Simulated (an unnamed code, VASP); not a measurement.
# One calculation of Yb, two programs

INCAR

```
  PREC = Accurate
  ENCUT = 520
  EDIFF = 1E-6
  ISMEAR = -1
  SIGMA = 0.05
  LREAL = False
  LASPH = True
  NELM = 150
  ALGO = Fast
  ISIF = 2
  LWAVE = False
  LCHARG = True
  ISPIN = 2
  MAGMOM = 1
  LORBIT = 11
  LMAXMIX = 6
  GGA = CA
  LELF = True
  LVHAR = True
  NBANDS = 22
```

File KPOINTS:

```
regular mesh
0
Gamma
  8 8 8
```

Contents of POSCAR:

```
Yb
1.0
    0.0000000000      2.7431000000      2.7431000000
    2.7431000000      0.0000000000      2.7431000000
    2.7431000000      2.7431000000      0.0000000000
Yb
1
Direct
    0.0000000000      0.0000000000      0.0000000000
```

Contents of input.yaml:

```yaml
crystal:
  lattice:
    - [0.0, 2.7431, 2.7431]
    - [2.7431, 0.0, 2.7431]
    - [2.7431, 2.7431, 0.0]
  atoms:
    - { symbol: Yb, position: [0.0, 0.0, 0.0], spin: 1.0 }
kpoints:
  mp_grid: { grid: [8, 8, 8] }
  band_path:
    path:
      - [0.0, 0.0, 0.0]
      - [0.5, 0.0, 0.5]
      - [0.5, 0.25, 0.75]
      - [0.375, 0.375, 0.75]
      - [0.0, 0.0, 0.0]
      - [0.5, 0.5, 0.5]
      - [0.625, 0.25, 0.625]
      - [0.5, 0.25, 0.75]
    npoints: 8
scf:
  occupations: { method: fermi_dirac, width: 0.05 }
hamiltonian:
  xc: lda
  pseudopotentials: { kind: all_electron, lapw: { basis_error: 0.001 } }
magnetization:
  spin_polarized: true
output:
  forces: true
  stress: true
  eigenvalues: true
```

Alike in both runs: functional LDA; k mesh 8 × 8 × 8; occupations fermi-dirac, width 0.05 eV; collinear spin.

```csv
,VASP,unnamed code
version,VASP 6.6.1,unnamed code
potentials or method,"VASP PAW PBE potentials, release 64 (Yb), cutoff 520 eV","all-electron LAPW, scalar-relativistic"
task,single point,band structure
```

The unnamed code gave:

| Quantity | Value |
| --- | --- |
| gap on the k mesh at the Fermi level (eV) | none |
| pressure (GPa) | -4.4 |
| net moment per atom (μB) | 0.00 |

Question: What did VASP give for the same quantities?

Answer: gap on the k mesh at the Fermi level (eV): none; pressure (GPa): -6.3; net moment per atom (μB): 0.00.

VASP's potentials were made for PBE, not for LDA. LDA's correlation is that of Perdew and Zunger in VASP and of Perdew and Wang (1992) in the unnamed code. A gap of «none» marks a metal or a gap that the smearing closes. The unnamed code ran all-electron here, and VASP with PAW potentials.

Spin-orbit coupling is off throughout. Noted on the unnamed code's run: the open f shell may have settled in a state that isn't the lowest.

Run times:

|  | VASP | unnamed code |
| --- | --- | --- |
| wall time | not given | 4.5 s |
| run on | 1 core | 2 threads |
| processor | AMD EPYC 7R13 (Zen 3) | AMD EPYC 9R45 (Zen 5) |
| launch command | `mpirun -np 1 vasp_std > vasp.out` | `dft run input.yaml --threads 2 --pin off --max-ram 6144MiB --backend cpu --events-out ev --progress --plain --runs-dir out` |

Each run was timed once on a shared host, so it is rough. A run may also have computed things that aren't shown. The unnamed code was a development build.
